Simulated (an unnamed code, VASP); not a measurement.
# Two plane-wave programs on TiGe

INCAR

```
ALGO = Normal
EDIFF = 1E-7
EDIFFG = -0.04
ENCUT = 600
GGA = PE
IBRION = 2
ISIF = 3
ISMEAR = 0
LASPH = T
LCHARG = F
LREAL = F
LWAVE = F
NELM = 60
NSW = 90
PREC = Accurate
SIGMA = 0.1
```

Contents of KPOINTS:

```
k-points
0
Gamma
  6 6 6
```

Contents of POSCAR:

```
TiGe
1.0
    0.0000000000      2.6105379600      2.6105379600
    2.6105379600      0.0000000000      2.6105379600
    2.6105379600      2.6105379600      0.0000000000
Ti Ge
1 1
Direct
    0.0000000000      0.0000000000      0.0000000000
    0.2500000000      0.2500000000      0.2500000000
```

Input for the unnamed code:

```yaml
crystal:
  lattice:
    - [0.0, 2.61053796, 2.61053796]
    - [2.61053796, 0.0, 2.61053796]
    - [2.61053796, 2.61053796, 0.0]
  atoms:
    - { symbol: Ti, position: [0.0, 0.0, 0.0] }
    - { symbol: Ge, position: [0.25, 0.25, 0.25] }
basis:
  ecutwfc: 420
kpoints:
  mp_grid: { grid: [6, 6, 6] }
hamiltonian:
  xc: pbe
scf:
  occupations: { method: gaussian, width: 0.1 }
  lower_state_search: "off"
output:
  forces: true
  stress: true
  eigenvalues: true
relax:
  adjacent_minimum: "off"
  f_tol: 0.04
  max_steps: 70
  cell: { stress_tol: 0.4 }
```

Change from the starting cell: species swapped into the ZnSe type (F-43m, No. 216).

Alike in both runs: task relaxation of cell and atoms; functional PBE; k mesh 6 × 6 × 6; occupations gaussian, width 0.1 eV; no spin polarisation.

|  | VASP | unnamed code |
| --- | --- | --- |
| version | VASP 6.6.1 | unnamed code |
| potentials or method | VASP PAW PBE potentials, release 64 (Ti_sv, Ge_d), cutoff 600 eV | scalar-relativistic, plane waves, PAW |
| valence electrons in the cell | 26 | 26 |

|  | VASP | unnamed code | unnamed code less VASP |
| --- | --- | --- | --- |
| gap on the k mesh at the Fermi level, each at its own relaxed structure (eV) | 0.25 | 0.24 | -0.006 |
| relaxed volume (Å³/atom) | 24.94 | 24.84 | -0.097 |
| relaxed cell length with the largest relative difference (Å) | 4.132 | 4.126 | -0.0054 |

Noted on VASP's run: the volume moved by over 15 %.

Time and hardware:

|  | unnamed code | VASP |
| --- | --- | --- |
| wall time | 9.4 s | not given |
| run on | 1 thread | 1 core |
| processor | Intel Xeon 6975P-C (Granite Rapids) | Intel Xeon 6975P-C (Granite Rapids) |
| launch command | `dft run input.yaml --threads 1 --pin off --max-ram 2560MiB --backend cpu --events-out ev --progress --plain --runs-dir out` | `mpirun -np 1 vasp_std > vasp.out` |

Each run was timed once on a host shared with other jobs, which can slow it. The unnamed code's time covers its whole relaxation, of 8 steps. The unnamed code was a development build.
